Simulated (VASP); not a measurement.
# Si3N4 (P31c) in VASP: a series of runs

The runs below take Si3N4 through single point, with PBE, r2SCAN.

Program: VASP 6.6.1. These are calculated values, not measurements. Logs are shortened: lines on timing, memory, paths and dates and some standing lists are left out, and cuts for length are marked.

### Step 1. The cell of the first run

It takes space group P31c (No. 159, trigonal). Conventional cell: a = 7.812 Å, b = 7.812 Å, c = 5.662 Å, α = 90.00°, β = 90.00°, γ = 120.00°. Si (site symmetry 1) has 4 N at 1.74 to 1.76 Å within 2.3 Å. Si (site symmetry 1) has 4 N at 1.73 to 1.75 Å within 2.3 Å. Within 2.3 Å of N (site symmetry 1) lie 3 Si at 1.75 to 1.76 Å. Within 2.3 Å of N (site symmetry 3) lie 3 Si at 1.74 Å. N (site symmetry 1) has 3 Si at 1.73 to 1.75 Å within 2.3 Å. Within 2.3 Å of N (site symmetry 3) lie 3 Si at 1.74 Å.

### Step 2. Single point, PBE

File INCAR:

```
PREC = Accurate ; ENCUT = 520
EDIFF = 1E-6 ; ISMEAR = -1
SIGMA = 0.02 ; LREAL = Auto
LASPH = True ; NELM = 80
ALGO = Normal ; ISIF = 2
LWAVE = False ; LCHARG = False
GGA = PE ; NBANDS = 84
```

File KPOINTS:

```
Automatic mesh
0
Gamma
  6 6 4
```

File POSCAR:

```
Si3N4
1.0
    7.8119147827      0.0000000000      0.0000000000
   -3.9059573913      6.7653166540      0.0000000000
    0.0000000000      0.0000000000      5.6623974220
Si N
12 16
Direct
    0.0824479528      0.5703030415      0.1966052293
    0.4878550887      0.9175520472      0.1966052293
    0.9138189522      0.1672791143      0.9883397586
    0.5703030415      0.0824479528      0.6966052293
    0.0861810478      0.2534601621      0.4883397586
    0.1672791143      0.9138189522      0.4883397586
    0.4296969585      0.5121449113      0.1966052293
    0.7465398379      0.8327208857      0.4883397586
    0.9175520472      0.4878550887      0.6966052293
    0.5121449113      0.4296969585      0.6966052293
    0.8327208857      0.7465398379      0.9883397586
    0.2534601621      0.0861810478      0.9883397586
    0.3445477452      0.3900370269      0.4693524631
    0.0454892818      0.6554522548      0.4693524631
    0.3900370269      0.3445477452      0.9693524631
    0.6099629731      0.9545107182      0.4693524631
    0.0000000000      0.0000000000      0.9890147048
    0.9957483777      0.3145727724      0.7344613124
    0.0000000000      0.0000000000      0.4890147048
    0.6666666667      0.3333333333      0.6408366850
    0.6811756053      0.6854272276      0.2344613124
    0.6554522548      0.0454892818      0.9693524631
    0.9545107182      0.6099629731      0.9693524631
    0.3333333333      0.6666666667      0.1408366850
    0.0042516223      0.3188243947      0.2344613124
    0.3188243947      0.0042516223      0.7344613124
    0.6854272276      0.6811756053      0.7344613124
    0.3145727724      0.9957483777      0.2344613124
```

Potentials or basis: VASP PAW PBE potentials, release 64 (Si, N).

On the command line:

```bash
$ cat potpaw_PBE.64/Si/POTCAR potpaw_PBE.64/N/POTCAR > POTCAR
$ mpirun -np 1 vasp_std > vasp.out
```

OUTCAR:

```text
PREC = Accurate
   ENCUT = 520
   EDIFF = 1E-6
   ISMEAR = -1
   LREAL = Auto
   LASPH = True
   NELM = 80
   ISIF = 2
   GGA = PE

 ion  position               nearest neighbor table
   1  0.082  0.570  0.197-  24 1.74  23 1.75  25 1.75  14 1.76   6 2.93   7 2.97   2 2.97   3 2.98
                             5 2.99   9 3.04   9 3.04  11 3.13
   2  0.488  0.918  0.197-  24 1.74  22 1.75  28 1.75  16 1.76   8 2.93   7 2.97   1 2.97  12 2.98
                             6 2.99   4 3.04   4 3.04   3 3.13
   3  0.914  0.167  0.988-  25 1.73  17 1.74  18 1.75  22 1.75   4 2.93   1 2.98   9 2.99  11 3.02
                            12 3.02   5 3.06   5 3.06   2 3.13
   4  0.570  0.082  0.697-  20 1.74  16 1.75  26 1.75  22 1.76   3 2.93  10 2.97   9 2.97   6 2.98
                            12 2.99   2 3.04   2 3.04   8 3.13
   5  0.086  0.253  0.488-  18 1.73  19 1.74  25 1.75  13 1.75   7 2.93   9 2.98   1 2.99   6 3.02
                             8 3.02   3 3.06   3 3.06  10 3.13
   6  0.167  0.914  0.488-  26 1.73  19 1.74  28 1.75  14 1.75   1 2.93   4 2.98   2 2.99   5 3.02
                             8 3.02  12 3.06  12 3.06   9 3.13
   7  0.430  0.512  0.197-  24 1.74  15 1.75  21 1.75  13 1.76   5 2.93   2 2.97   1 2.97  11 2.98
                             8 2.99  10 3.04  10 3.04  12 3.13
   8  0.747  0.833  0.488-  27 1.73  19 1.74  21 1.75  16 1.75   2 2.93  10 2.98   7 2.99   5 3.02
                             6 3.02  11 3.06  11 3.06   4 3.13
   9  0.918  0.488  0.697-  20 1.74  14 1.75  18 1.75  23 1.76  11 2.93   4 2.97  10 2.97   5 2.98
[... 9 lines left out ...]
  15  0.390  0.345  0.969-   7 1.75  12 1.75  10 1.76
  16  0.610  0.955  0.469-   4 1.75   8 1.75   2 1.76
  17  0.000  0.000  0.989-   3 1.74  11 1.74  12 1.74
  18  0.996  0.315  0.734-   5 1.73   3 1.75   9 1.75
[... 8 lines left out ...]
  27  0.685  0.681  0.734-   8 1.73  11 1.75  10 1.75
  28  0.315  0.996  0.234-  12 1.73   6 1.75   2 1.75

  LATTYP: Found a hexagonal cell.
 ALAT       =     7.8119147827
 C/A-ratio  =     0.7248411663

  Lattice vectors:

 A1 = (   7.8119147827,   0.0000000000,   0.0000000000)
 A2 = (  -3.9059573913,   6.7653166540,   0.0000000000)
 A3 = (   0.0000000000,   0.0000000000,   5.6623974220)

Analysis of symmetry for initial positions (statically):
=====================================================================
 Subroutine PRICEL returns:
 Original cell was already a primitive cell.

 Routine SETGRP: Setting up the symmetry group for a
 hexagonal supercell.

 Subroutine GETGRP returns: Found  6 space group operations
 (whereof  3 operations were pure point group operations)
 out of a pool of 24 trial point group operations.

The static configuration has the point symmetry C_3 .
 The point group associated with its full space group is C_3v.

Analysis of symmetry for dynamics (positions and initial velocities):
=====================================================================
 Subroutine PRICEL returns:
 Original cell was already a primitive cell.

 Routine SETGRP: Setting up the symmetry group for a
 hexagonal supercell.

 Subroutine GETGRP returns: Found  6 space group operations
 (whereof  3 operations were pure point group operations)
 out of a pool of 24 trial point group operations.

The dynamic configuration has the point symmetry C_3 .
 The point group associated with its full space group is C_3v.

 Subroutine INISYM returns: Found  6 space group operations
 (whereof  3 operations are pure point group operations),
 and found     1 'primitive' translations

----------------------------------------------------------------------------------------

                                     Primitive cell

  volume of cell :     299.2581

  direct lattice vectors                    reciprocal lattice vectors
     7.811914783  0.000000000  0.000000000     0.128009589  0.073906371  0.000000000
    -3.905957391  6.765316654  0.000000000     0.000000000  0.147812741  0.000000000
     0.000000000  0.000000000  5.662397422     0.000000000  0.000000000  0.176603641

  length of vectors
     7.811914783  7.811914783  5.662397422     0.147812741  0.147812741  0.176603641

  position of ions in fractional coordinates (direct lattice)
     0.082447953  0.570303041  0.196605229
     0.487855089  0.917552047  0.196605229
     0.913818952  0.167279114  0.988339759
     0.570303041  0.082447953  0.696605229
     0.086181048  0.253460162  0.488339759
     0.167279114  0.913818952  0.488339759
[... 20 lines left out ...]
     0.685427228  0.681175605  0.734461312
     0.314572772  0.995748378  0.234461312

  ion indices of the primitive-cell ions
   primitive index   ion index
                 1           1
                 2           2
                 3           3
                 4           4
                 5           5
                 6           6
[... 20 lines left out ...]
                27          27
                28          28

----------------------------------------------------------------------------------------

 KPOINTS: Automatic mesh

Automatic generation of k-mesh.
 Grid dimensions read from file:
 generate k-points for:    6    6    4

 Generating k-lattice:

  Cartesian coordinates                     Fractional coordinates (reciprocal lattice)
     0.021334931  0.012317728  0.000000000     0.166666667  0.000000000  0.000000000
     0.000000000  0.024635457  0.000000000     0.000000000  0.166666667  0.000000000
     0.000000000  0.000000000  0.044150910     0.000000000  0.000000000  0.250000000

  Length of vectors
     0.024635457  0.024635457  0.044150910

  Shift w.r.t. Gamma in fractional coordinates (k-lattice)
     0.000000000  0.000000000  0.000000000

 Subroutine IBZKPT returns following result:
 ===========================================

 Found     24 irreducible k-points:

 Following reciprocal coordinates:
            Coordinates               Weight
  0.000000  0.000000  0.000000      1.000000
  0.166667  0.000000  0.000000      6.000000
  0.333333  0.000000  0.000000      6.000000
  0.500000 -0.000000  0.000000      3.000000
  0.166667  0.166667  0.000000      6.000000
  0.333333  0.166667  0.000000     12.000000
[... 16 lines left out ...]
  0.333333  0.166667  0.500000     12.000000
  0.333333  0.333333  0.500000      2.000000
   k-points           NKPTS =     24   k-points in BZ     NKDIM =     24   number of bands    NBANDS=     84
   number of dos      NEDOS =    301   number of ions     NIONS =     28
   total plane-waves  NPLWV = 151200
   dimension x,y,z NGX =    60 NGY =   60 NGZ =   42
   dimension x,y,z NGXF=   120 NGYF=  120 NGZF=   84
   ions per type =              12  16
   NGX,Y,Z   is equivalent  to a cutoff of  12.77, 12.77, 12.33 a.u.
   NGXF,Y,Z  is equivalent  to a cutoff of  25.54, 25.54, 24.66 a.u.
 SYSTEM =  unknown system
   PREC   = accura    normal or accurate (medium, high low for compatibility)
   ISTART =      0    job   : 0-new  1-cont  2-samecut
   ICHARG =      2    charge: 1-file 2-atom 10-const
   ISPIN  =      1    spin polarized calculation?
   LNONCOLLINEAR =      F non collinear calculations
   LSORBIT =      F    spin-orbit coupling
   LASPH  =      T    aspherical Exc in radial PAW
   ENCUT  =  520.0 eV  38.22 Ry    6.18 a.u.  14.52 14.52 10.53*2*pi/ulx,y,z
   NELM   =     80;   NELMIN=  2; NELMDL= -5     # of ELM steps
   EDIFF  = 0.1E-05   stopping-criterion for ELM
   LREAL  =      T    real-space projection
   EDIFFG = 0.1E-04   stopping-criterion for IOM
   NSW    =      0    number of steps for IOM
   IBRION =     -1    ionic relax: 0-MD 1-quasi-New 2-CG
   NFREE  =      0    steps in history (QN), initial steepest desc. (CG)
   ISIF   =      2    stress and relaxation
   ISYM   =      2    0-nonsym 1-usesym 2-fastsym
   POTIM  = 0.5000    time-step for ionic-motion
   TEBEG  =    0.0;   TEEND  =   0.0 temperature during run
   PSTRESS=    0.0 pullay stress
   NELECT =     128.0000    total number of electrons
   NUPDOWN=      -1.0000    fix difference up-down
   EMIN   =  10.00;   EMAX   =-10.00  energy-range for DOS
   EFERMI =   0.00;   METHOD = LEGACY
   ISMEAR =    -1;   SIGMA  =   0.02  broadening in eV -4-tet -1-fermi 0-gaus
   EFERMI_NEDOS =   21; number of points for ismear=-14 and -15
   IALGO  =     38    algorithm
   IMIX   =      4    mixing-type and parameters
     AMIX     =   0.40;   BMIX     =  1.00
     AMIX_MAG =   1.60;   BMIX_MAG =  1.00
  volume/ion in A,a.u.               =      10.69        72.12
  Fermi-wavevector in a.u.,A,eV,Ry     =   1.233473  2.330925 20.700646  1.521455
  Thomas-Fermi vector in A             =   2.368201
   LORBIT       =      0    0 simple, 1 ext, 2 COOP (PROOUT), +10 PAW based schemes
   GGA     = PE    functional components
   LHFCALC =     F    Hartree Fock is set to
   AEXX    =    0.0000 exact exchange contribution
   IVDW    =     0    specifies the selected vdW correction
   LEPSILON=     F    determine dielectric tensor
   LRPA    =     F    only Hartree local field effects (RPA)
 non-spin polarized calculation
  energy-cutoff  :      520.00
  volume of cell :      299.26
 maximum number of plane-waves:      8106
 NGX is ok and might be reduce to    60
   NGX = 29   NGY = 29   NGZ = 21

 number of electron     128.0000004 magnetization

 Free energy of the ion-electron system (eV)
  ---------------------------------------------------
  ext. energy  EPLUGINS =         0.00000000
  ---------------------------------------------------
  free energy    TOTEN  =      -229.09032732 eV

  energy without entropy =     -229.09032732  energy(sigma->0) =     -229.09032732

 E-fermi :   6.7689     XC(G=0): -10.6759

 val. band max:        6.2555209609   @ k =   0.3333   0.3333   0.0000
 cond. band min:      10.9117582860   @ k =   0.0000   0.0000   0.0000
 fundamental gap:      4.6562373252
 Fermi energy:         6.7688678335

 k-point     1 :       0.0000    0.0000    0.0000
  band No.  band energies     occupation
      1     -11.6744      2.00000
      2     -10.1356      2.00000
      3     -10.1356      2.00000
      4      -9.6798      2.00000
      5      -9.6798      2.00000
      6      -9.6346      2.00000
[... 1885 lines left out ...]
     75      13.0653      0.00000
     76      13.3114      0.00000
 [bands above 76 left out]

------------------------ aborting loop because EDIFF is reached ----------------------------------------

  FORCE on cell =-STRESS in cart. coord.  units (eV):
  Direction    XX          YY          ZZ          XY          YZ          ZX
  --------------------------------------------------------------------------------------
  -------------------------------------------------------------------------------------
  Total       -0.5032754     -0.5032754     -0.5758960     -0.0000000      0.0000000      0.0000000
  in kB       -2.6944509     -2.6944509     -3.0832497     -0.0000000      0.0000000      0.0000000
  external PRESSURE =      -2.8240505 kB  Pullay stress =       0.0000000 kB

 VOLUME and BASIS-vectors are now :
 -----------------------------------------------------------------------------
  energy-cutoff  :      520.00
  volume of cell :      299.26
      direct lattice vectors                 reciprocal lattice vectors
     7.811914783  0.000000000  0.000000000     0.128009589  0.073906371  0.000000000
    -3.905957391  6.765316654  0.000000000     0.000000000  0.147812741  0.000000000
     0.000000000  0.000000000  5.662397422     0.000000000  0.000000000  0.176603641

 POSITION                                       TOTAL-FORCE (eV/Angst)
 -----------------------------------------------------------------------------------
     -1.58350      3.85828      1.11326        -0.004814     -0.002441     -0.004582
      0.22716      6.20753      1.11326         0.000293      0.005390     -0.004582
      6.48529      1.13170      5.59637         0.000510      0.002125      0.001028
      4.13312      0.55779      3.94446         0.000293     -0.005390     -0.004582
     -0.31677      1.71474      2.76517        -0.002095      0.000621      0.001028
     -2.26257      6.18227      2.76517         0.001585      0.001504      0.001028
[... 20 lines left out ...]
      2.69386      4.60837      4.15881         0.007403     -0.000206     -0.002373
     -1.43194      6.73655      1.32761        -0.003524     -0.006514     -0.002373
 -----------------------------------------------------------------------------------
    total drift:                               -0.000001     -0.000002     -0.007485

  FREE ENERGIE OF THE ION-ELECTRON SYSTEM (eV)
  ---------------------------------------------------
  free  energy   TOTEN  =      -229.0903273191 eV

  energy  without entropy=     -229.0903273191  energy(sigma->0) =     -229.09032732
```

It took 25 min on 1 thread of Intel Xeon Platinum 8488C (Sapphire Rapids), shared host; peak memory 0.61 GiB.

Results:

```yaml
Free_energy: -229.0903 eV
Pressure: -0.3 GPa
Largest_force: 0.014 eV/Å
Band_gap_on_the_k_mesh: 4.66 eV, indirect (least direct gap 4.72 eV)
```

Forces in eV/Å, atoms in the order of the input:
```
Si  -0.005 -0.002 -0.005
Si   0.000  0.005 -0.005
Si   0.001  0.002  0.001
Si   0.000 -0.005 -0.005
Si  -0.002  0.001  0.001
Si   0.002  0.002  0.001
Si   0.005 -0.003 -0.005
Si   0.001 -0.002  0.001
Si   0.005  0.003 -0.005
Si  -0.005  0.002 -0.005
Si  -0.002 -0.001  0.001
Si   0.002 -0.002  0.001
N   -0.001  0.000  0.001
N    0.000  0.001  0.001
N    0.000 -0.001  0.001
N    0.000 -0.001  0.001
N    0.000  0.000  0.000
N   -0.004 -0.006 -0.002
N    0.000  0.000  0.000
N    0.000  0.000  0.014
N   -0.004  0.006 -0.002
N    0.000  0.001  0.001
N   -0.001  0.000  0.001
N    0.000  0.000  0.014
N    0.007  0.000 -0.002
N   -0.004  0.007 -0.002
N    0.007  0.000 -0.002
N   -0.004 -0.007 -0.002
```

[end of part 1 of 2]
